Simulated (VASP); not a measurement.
**Zn3S2O: single point with PBE**

The system is Zn3S2O.

```
Zn S O
1.0
    -1.84371    1.84371    7.57981
     1.84371   -1.84371    7.57981
     1.84371    1.84371   -7.57981
Zn S O
3 2 1
Direct
  0.68669 0.68669 0.00000
  0.31331 0.31331 0.00000
  0.00000 0.00000 0.00000
  0.40650 0.90650 0.50000
  0.09350 0.59350 0.50000
  0.75000 0.25000 0.50000
```

```json
{
  "Program": "VASP 6.6.1",
  "Task": "single point",
  "Functional": "PBE",
  "Potentials or basis": "VASP PAW PBE potentials, release 64 (Zn, S, O)",
  "Cutoff": "520 eV",
  "k mesh": "10 × 10 × 10",
  "Occupations": "gaussian, width 0.02 eV",
  "Spin": "no spin polarisation"
}
```

| Item | Value |
| --- | --- |
| Pressure | 0.2 GPa |
| Largest force | 0.019 eV/Å |
| Band gap on the k mesh | 1.11 eV |

Forces in eV/Å, atoms in the order of the input:
```
Zn   0.000  0.000 -0.019
Zn   0.000  0.000  0.019
Zn   0.000  0.000  0.000
S    0.000  0.000  0.000
S    0.000  0.000  0.000
O    0.000  0.000  0.000
```

Levels at points of the mesh, in eV from the valence-band top:
```
           k point  band 25  band 26  band 27  band 28  band 29  band 30
(0.00, 0.00, 0.00)    -0.18     0.00     0.00     1.11     4.56     4.69
(0.50, 0.00, 0.00)    -0.91    -0.53    -0.46     3.00     4.33     5.20
(0.50, 0.50, 0.00)    -2.34    -2.08    -2.06     3.66     4.78     4.83
(0.50, 0.50, 0.50)    -0.90    -0.27    -0.27     2.74     3.92     4.23
```

Run time: 19 min on 1 thread of Intel(R) Xeon(R) Platinum 8488C (Sapphire Rapids) (shared host), peak memory 0.69 GiB.

A k mesh can miss the band edges.
